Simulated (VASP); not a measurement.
# WS2 in VASP: single point with PBEsol

Aim: the single point of WS2 with PBEsol.

Everything below comes from runs of VASP 6.6.1. Logs are shortened: lines on timing, memory, paths and dates and some standing lists are left out, and cuts for length are marked.

## Step 1: The cell of the first run

The cell holds a slab with vacuum, 24 atoms: a = 3.146 Å, b = 12.692 Å, c = 24.082 Å, α = 90.00°, β = 90.00°, γ = 90.00°.

## Step 2: Single point, PBEsol

INCAR reads:

```
PREC     = Accurate       # precision mode
ENCUT    = 520            # plane-wave cutoff, eV
EDIFF    = 1E-6           # SCF threshold, eV
ISMEAR   = 0              # smearing method
SIGMA    = 0.05           # smearing width, eV
LREAL    = Auto         
LASPH    = T              # aspherical terms in the spheres
NELM     = 60             # most SCF steps
ALGO     = Fast           # electronic algorithm
ISIF     = 2              # what is computed and relaxed
LWAVE    = F              # write WAVECAR
LCHARG   = F              # write CHGCAR
LDIPOL   = T            
IDIPOL   = 3            
DIPOL    = 0.5 0.5 0.500
GGA      = PS             # functional
NBANDS   = 122            # bands
```

KPOINTS reads:

```
Automatic mesh
0
Gamma
  8 2 1
```

POSCAR reads:

```
WS2
1.0
    3.1461313781      0.0000000000      0.0000000000
    0.0000000000     12.6917314098      0.0000000000
    0.0000000000      0.0000000000     24.0820989904
W S
8 16
Direct
    0.0000000000      0.7500000000      0.3114346471
    0.5000000000      0.2500000000      0.3491477177
    0.5000000000      0.7500000000      0.4245738588
    0.0000000000      0.2500000000      0.4622869294
    0.0000000000      0.7500000000      0.5377130706
    0.5000000000      0.2500000000      0.5754261412
    0.5000000000      0.7500000000      0.6508522823
    0.0000000000      0.2500000000      0.6885653529
    0.0000000000      0.3735108830      0.3114346471
    0.0000000000      0.1264891170      0.3114346471
    0.5000000000      0.8735108830      0.3491477177
    0.5000000000      0.6264891170      0.3491477177
    0.5000000000      0.3735108830      0.4245738588
    0.5000000000      0.1264891170      0.4245738588
    0.0000000000      0.8735108830      0.4622869294
    0.0000000000      0.6264891170      0.4622869294
    0.0000000000      0.3735108830      0.5377130706
    0.0000000000      0.1264891170      0.5377130706
    0.5000000000      0.8735108830      0.5754261412
    0.5000000000      0.6264891170      0.5754261412
    0.5000000000      0.3735108830      0.6508522823
    0.5000000000      0.1264891170      0.6508522823
    0.0000000000      0.8735108830      0.6885653529
    0.0000000000      0.6264891170      0.6885653529
```

Potentials or basis: VASP PAW PBE potentials, release 64 (W_sv, S).

Started as:

```
$ cat potpaw_PBE.64/W_sv/POTCAR potpaw_PBE.64/S/POTCAR > POTCAR
$ mpirun -np 1 vasp_std > vasp.out
```

OUTCAR:

```text
PREC = Accurate
   ENCUT = 520
   EDIFF = 1E-6
   ISMEAR = 0
   LREAL = Auto
   LASPH = T
   NELM = 60
   ISIF = 2
   GGA = PS

 ion  position               nearest neighbor table
   1  0.000  0.750  0.311-  11 2.40  12 2.40  11 2.40  12 2.40   3 3.15   3 3.15
   2  0.500  0.250  0.349-  13 2.40  14 2.40   9 2.40  10 2.40   9 2.40  10 2.40   4 3.15   4 3.15

   3  0.500  0.750  0.425-  11 2.40  12 2.40  15 2.40  16 2.40  15 2.40  16 2.40   1 3.15   1 3.15
                             5 3.15   5 3.15
   4  0.000  0.250  0.462-  13 2.40  14 2.40  13 2.40  14 2.40  17 2.40  18 2.40   2 3.15   2 3.15
                             6 3.15   6 3.15
   5  0.000  0.750  0.538-  19 2.40  20 2.40  19 2.40  20 2.40  15 2.40  16 2.40   7 3.15   7 3.15
                             3 3.15   3 3.15
   6  0.500  0.250  0.575-  21 2.40  22 2.40  17 2.40  18 2.40  17 2.40  18 2.40   8 3.15   8 3.15
                             4 3.15   4 3.15
   7  0.500  0.750  0.651-  19 2.40  20 2.40  23 2.40  24 2.40  23 2.40  24 2.40   5 3.15   5 3.15

   8  0.000  0.250  0.689-  21 2.40  22 2.40  21 2.40  22 2.40   6 3.15   6 3.15
   9  0.000  0.374  0.311-   2 2.40   2 2.40
  10  0.000  0.126  0.311-   2 2.40   2 2.40
  11  0.500  0.874  0.349-   3 2.40   1 2.40   1 2.40
  12  0.500  0.626  0.349-   3 2.40   1 2.40   1 2.40
  13  0.500  0.374  0.425-   2 2.40   4 2.40   4 2.40
  14  0.500  0.126  0.425-   2 2.40   4 2.40   4 2.40
  15  0.000  0.874  0.462-   3 2.40   3 2.40   5 2.40
  16  0.000  0.626  0.462-   3 2.40   3 2.40   5 2.40
  17  0.000  0.374  0.538-   6 2.40   6 2.40   4 2.40
  18  0.000  0.126  0.538-   6 2.40   6 2.40   4 2.40
  19  0.500  0.874  0.575-   7 2.40   5 2.40   5 2.40
  20  0.500  0.626  0.575-   7 2.40   5 2.40   5 2.40
  21  0.500  0.374  0.651-   6 2.40   8 2.40   8 2.40
  22  0.500  0.126  0.651-   6 2.40   8 2.40   8 2.40
  23  0.000  0.874  0.689-   7 2.40   7 2.40
  24  0.000  0.626  0.689-   7 2.40   7 2.40

  LATTYP: Found a simple orthorhombic cell.
 ALAT       =     3.1461313781
 B/A-ratio  =     4.0340754675
 C/A-ratio  =     7.6545115560

  Lattice vectors:

 A1 = (   3.1461313781,   0.0000000000,   0.0000000000)
 A2 = (   0.0000000000,  12.6917314098,   0.0000000000)
 A3 = (   0.0000000000,   0.0000000000,  24.0820989904)

Analysis of symmetry for initial positions (statically):
=====================================================================
 Subroutine PRICEL returns:
 Original cell was already a primitive cell.

 Routine SETGRP: Setting up the symmetry group for a
 simple orthorhombic supercell.

 Subroutine GETGRP returns: Found  8 space group operations
 (whereof  4 operations were pure point group operations)
[... 161 lines left out ...]
   EFERMI =   0.00;   METHOD = LEGACY
   ISMEAR =     0;   SIGMA  =   0.05  broadening in eV -4-tet -1-fermi 0-gaus
   EFERMI_NEDOS =   21; number of points for ismear=-14 and -15
   IALGO  =     68    algorithm
   IMIX   =      4    mixing-type and parameters
     AMIX     =   0.40;   BMIX     =  1.00
     AMIX_MAG =   1.60;   BMIX_MAG =  1.00
  volume/ion in A,a.u.               =      40.07       270.38
  Fermi-wavevector in a.u.,A,eV,Ry     =   0.982725  1.857081 13.139800  0.965748
  Thomas-Fermi vector in A             =   2.113829
   LORBIT       =      0    0 simple, 1 ext, 2 COOP (PROOUT), +10 PAW based schemes
   GGA     = PS    functional components
   LHFCALC =     F    Hartree Fock is set to
   AEXX    =    0.0000 exact exchange contribution
   IVDW    =     0    specifies the selected vdW correction
   LEPSILON=     F    determine dielectric tensor
   LRPA    =     F    only Hartree local field effects (RPA)
 non-spin polarized calculation
 RMM-DIIS sequential band-by-band and
 Gauss-broadening in eV      SIGMA  =   0.05
  energy-cutoff  :      520.00
  volume of cell :      961.59
 maximum number of plane-waves:     25978
 NGX is ok and might be reduce to    24

 number of electron     208.0000006 magnetization

 dipolmoment           0.000000      0.000000     -0.000000 electrons x Angstroem

 Free energy of the ion-electron system (eV)
  ---------------------------------------------------
  ext. energy  EPLUGINS =         0.00000000
  ---------------------------------------------------
  free energy    TOTEN  =      -191.52075616 eV

  energy without entropy =     -191.48735177  energy(sigma->0) =     -191.50405396

 E-fermi :   0.1867     XC(G=0):  -5.6126

 val. band max:        0.1836849986   @ k =   0.0000   0.0000   0.0000
 cond. band min:       0.1882243361   @ k =   0.1250   0.0000   0.0000
 fundamental gap:      0.0045393376
 Fermi energy:         0.1867179920

 k-point     1 :       0.0000    0.0000    0.0000
  band No.  band energies     occupation
      1     -74.2497      2.00000
      2     -74.2497      2.00000
      3     -74.2376      2.00000
      4     -74.2376      2.00000
      5     -73.9159      2.00000
      6     -73.9159      2.00000
[... 1179 lines left out ...]
    115       3.0657      0.00000
    116       3.0739      0.00000
 [bands above 116 left out]

------------------------ aborting loop because EDIFF is reached ----------------------------------------

 vacuum level on the upper side and lower side of the slab       (xc-potential included)        -0.008        -0.008

  FORCE on cell =-STRESS in cart. coord.  units (eV):
  Direction    XX          YY          ZZ          XY          YZ          ZX
  --------------------------------------------------------------------------------------
  -------------------------------------------------------------------------------------
  Total      -15.2510108     -8.9000954     -2.2791442      0.0000000     -0.0000000      0.0000000
  in kB      -25.4107304    -14.8290449     -3.7974347      0.0000000     -0.0000000      0.0000000
  external PRESSURE =     -14.6790700 kB  Pullay stress =       0.0000000 kB

 VOLUME and BASIS-vectors are now :
 -----------------------------------------------------------------------------
  energy-cutoff  :      520.00
  volume of cell :      961.59
      direct lattice vectors                 reciprocal lattice vectors
     3.146131378  0.000000000  0.000000000     0.317850681  0.000000000  0.000000000
     0.000000000 12.691731410  0.000000000     0.000000000  0.078791456  0.000000000
     0.000000000  0.000000000 24.082098990     0.000000000  0.000000000  0.041524620

 POSITION                                       TOTAL-FORCE (eV/Angst)
 -----------------------------------------------------------------------------------
      0.00000      9.51880      7.50000         0.000000      0.000000      2.019969
      1.57307      3.17293      8.40821         0.000000     -0.000000     -0.178068
      1.57307      9.51880     10.22463         0.000000      0.000000      0.073934
      0.00000      3.17293     11.13284        -0.000000      0.000000      0.189496
      0.00000      9.51880     12.94926         0.000000      0.000000     -0.189496
      1.57307      3.17293     13.85747         0.000000      0.000000     -0.073934
[... 16 lines left out ...]
      0.00000     11.08637     16.58210         0.000000     -0.595022     -0.029140
      0.00000      7.95123     16.58210         0.000000      0.595022     -0.029140
 -----------------------------------------------------------------------------------
    total drift:                                0.000000      0.000000      0.000000

  FREE ENERGIE OF THE ION-ELECTRON SYSTEM (eV)
  ---------------------------------------------------
  free  energy   TOTEN  =      -191.5207561582 eV

  energy  without entropy=     -191.4873517699  energy(sigma->0) =     -191.50405396

 vacuum level on the upper side and lower side of the slab         5.400         5.400
```

stdout:

```text
POSCAR found type information on POSCAR W S
 POSCAR found :  2 types and      24 ions
 scaLAPACK will be used
 -----------------------------------------------------------------------------
|                                                                             |
|                                                                             |
|     You enforced a specific xc type in the INCAR file but a different       |
|     I HOPE YOU KNOW WHAT YOU ARE DOING!                                     |
|                                                                             |
 -----------------------------------------------------------------------------

 LDA part: xc-table for (Slater+PW92), standard interpolation
 POSCAR, INCAR and KPOINTS ok, starting setup
 FFT: planning ... GRIDC
 FFT: planning ... GRID_SOFT
 FFT: planning ... GRID
 WAVECAR not read
 entering main loop
```

Wall time 78 min (1 thread of Oxide Virtual Turin-like, shared host); peak memory 1.2 GiB.

Results:

* Free energy: -191.5208 eV
* Largest force: 2.020 eV/Å
* Band gap on the k mesh: zero (bands 104 and 105 overlap by 0.01 eV)

Forces on the atoms (eV/Å):
```
W    0.000  0.000  2.020
W    0.000  0.000 -0.178
W    0.000  0.000  0.074
W    0.000  0.000  0.189
W    0.000  0.000 -0.189
W    0.000  0.000 -0.074
W    0.000  0.000  0.178
W    0.000  0.000 -2.020
S    0.000 -0.595  0.029
S    0.000  0.595  0.029
S    0.000 -0.193 -1.093
S    0.000  0.193 -1.093
S    0.000 -0.068 -0.038
S    0.000  0.068 -0.038
S    0.000 -0.024  0.002
S    0.000  0.024  0.002
S    0.000 -0.024 -0.002
S    0.000  0.024 -0.002
S    0.000 -0.068  0.038
S    0.000  0.068  0.038
S    0.000 -0.193  1.093
S    0.000  0.193  1.093
S    0.000 -0.595 -0.029
S    0.000  0.595 -0.029
```

Caveat: the PAW data sets were made with another functional, which shifts forces and pressure a little; spin-orbit coupling is left out, which moves the levels of the heavy elements.
